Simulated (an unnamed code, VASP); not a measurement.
## One calculation of Ti, two programs

INCAR

```
PREC = Accurate
ENCUT = 600
EDIFF = 1E-7
ISMEAR = -1
SIGMA = 0.05
LREAL = False
LASPH = True
NELM = 150
ALGO = Normal
ISIF = 3
LWAVE = False
LCHARG = False
ISPIN = 2
MAGMOM = 1 1
LORBIT = 11
LMAXMIX = 4
GGA = CA
IBRION = 2
NSW = 80
EDIFFG = -0.01
```

Contents of KPOINTS:

```
regular mesh
0
Gamma
  12 12 7
```

File POSCAR:

```
Ti
1.0
    2.9499978604      0.0000000000      0.0000000000
   -1.4749989302      2.5547730882      0.0000000000
    0.0000000000      0.0000000000      4.6860000000
Ti
2
Direct
    0.3333333333      0.6666666667      0.2500000000
    0.6666666667      0.3333333333      0.7500000000
```

Input for the unnamed code:

```yaml
crystal:
  lattice:
    - [2.9499978604, 0.0, 0.0]
    - [-1.4749989302, 2.5547730882, 0.0]
    - [0.0, 0.0, 4.686]
  atoms:
    - { symbol: Ti, position: [0.3333333333, 0.6666666667, 0.25], spin: 1.0 }
    - { symbol: Ti, position: [0.6666666667, 0.3333333333, 0.75], spin: 1.0 }
hamiltonian:
  xc: lda
  pseudopotentials:
    kind: paw
    paw:
      Ti: "pseudopotentials/Ti.paw"
basis:
  ecutwfc: 420
  fft_grid_basis: typed
kpoints:
  mp_grid: { grid: [12, 12, 7], shift: [0, 0, 0] }
magnetization:
  spin_polarized: true
scf:
  occupations: { method: fermi_dirac, width: 0.05 }
relax:
  max_steps: 60
  f_tol: 0.01
  cell: {}
```

Alike in both runs: task relaxation of cell and atoms; functional LDA; k mesh 12 × 12 × 7; occupations fermi-dirac, width 0.05 eV; collinear spin.

```csv
,VASP,unnamed code
version,VASP 6.6.1,unnamed code
potentials or method,"VASP PAW LDA potentials, release 64 (Ti_sv), cutoff 600 eV","plane waves (420 eV) with PAW, scalar-relativistic"
valence electrons in the cell,24,24
```

The unnamed code gave:

* net moment per atom (μB): 0.00
* relaxed volume (Å³/atom): 16.11
* relaxed cell length with the largest relative difference (Å): 2.863

Q: Estimate VASP's values.

A: net moment per atom (μB): 0.00; relaxed volume (Å³/atom): 16.09; relaxed cell length with the largest relative difference (Å): 2.861.

LDA's correlation is that of Perdew and Zunger in VASP and of Perdew and Wang (1992) in the unnamed code. The unnamed code's warnings: seeded moment not kept.
